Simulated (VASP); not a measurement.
Wanted: the native input for a VASP 6.6.1 run.

```yaml
Task: single point
Functional: HSE06
Potentials_or_basis: VASP PAW PBE potentials, release 64 (Mo_sv, Te)
Cutoff: 520 eV
k_mesh: 6 × 6 × 1
Occupations: gaussian, width 0.01 eV
Spin: no spin polarisation
Dipole_correction: yes
Grid_for_exact_exchange_PRECFOCK: Normal
Further_INCAR_settings: ALGO = Normal; EDIFF = 1e-06; NBANDS = 20
Share_of_exact_exchange: 0.25
Screening_parameter: 0.2079 1/Å
```

Te2Mo, a slab with vacuum:

```
CELL_PARAMETERS angstrom
3.52575 0.00000 0.00000
-1.76287 3.05339 0.00000
0.00000 0.00000 31.53418
ATOMIC_POSITIONS crystal
Mo 0.33333 0.66667 0.28540
Te 0.66667 0.33333 0.34254
Te 0.66667 0.33333 0.22827
```

This cell differs from its parent crystal: strain -1.0%.

The input as run:

POSCAR

```
Te2Mo
1.0
    3.5257475478      0.0000000000      0.0000000000
   -1.7628737739      3.0533869437      0.0000000000
    0.0000000000      0.0000000000     31.5341825584
Mo Te
1 2
Direct
    0.3333333333      0.6666666667      0.2854045759
    0.6666666667      0.3333333333      0.3425439551
    0.6666666667      0.3333333333      0.2282651968
```

INCAR.step1

```
SYSTEM = Te2Mo
PREC = Accurate ; ENCUT = 520
EDIFF = 1E-5 ; ISMEAR = 0
SIGMA = 0.01 ; LREAL = .False.
LASPH = .True. ; NELM = 60
ALGO = Normal ; ISIF = 2
LWAVE = .True. ; LCHARG = .False.
LDIPOL = .True. ; IDIPOL = 3
DIPOL = 0.5 0.5 0.285 ; GGA = PE
NBANDS = 20
```

INCAR.step2

```
SYSTEM = Te2Mo
PREC = Accurate ; ENCUT = 520
EDIFF = 1E-6 ; ISMEAR = 0
SIGMA = 0.01 ; LREAL = .False.
LASPH = .True. ; NELM = 60
ALGO = Normal ; ISIF = 2
LWAVE = .False. ; LCHARG = .False.
LDIPOL = .True. ; IDIPOL = 3
DIPOL = 0.5 0.5 0.285 ; GGA = PE
LHFCALC = .True. ; HFSCREEN = 0.2079
PRECFOCK = Normal ; ISTART = 1
NBANDS = 20
```

KPOINTS

```
Automatic mesh
0
Gamma
  6 6 1
  0 0 0
```

Potentials or basis: VASP PAW PBE potentials, release 64 (Mo_sv, Te).

Run with:

```console
$ cat potpaw_PBE.64/Mo_sv/POTCAR potpaw_PBE.64/Te/POTCAR > POTCAR
$ cp INCAR.step1 INCAR
$ mpirun -np 1 vasp_std > vasp.out
$ cp INCAR.step2 INCAR
$ mpirun -np 1 vasp_std > vasp.out
```

It gave:

```json
{
 "Largest force": "0.311 eV/Å",
 "Band gap on the k mesh": "1.56 eV"
}
```

Caveat: the cell differs from its parent crystal (strain -1.0%); the PAW data sets were made with another functional, which shifts forces and pressure a little; spin-orbit coupling is left out, which moves the levels of the heavy elements.

Run time: 44 min on 1 thread of Oxide Virtual Turin-like Processor (shared host), peak memory 0.61 GiB.
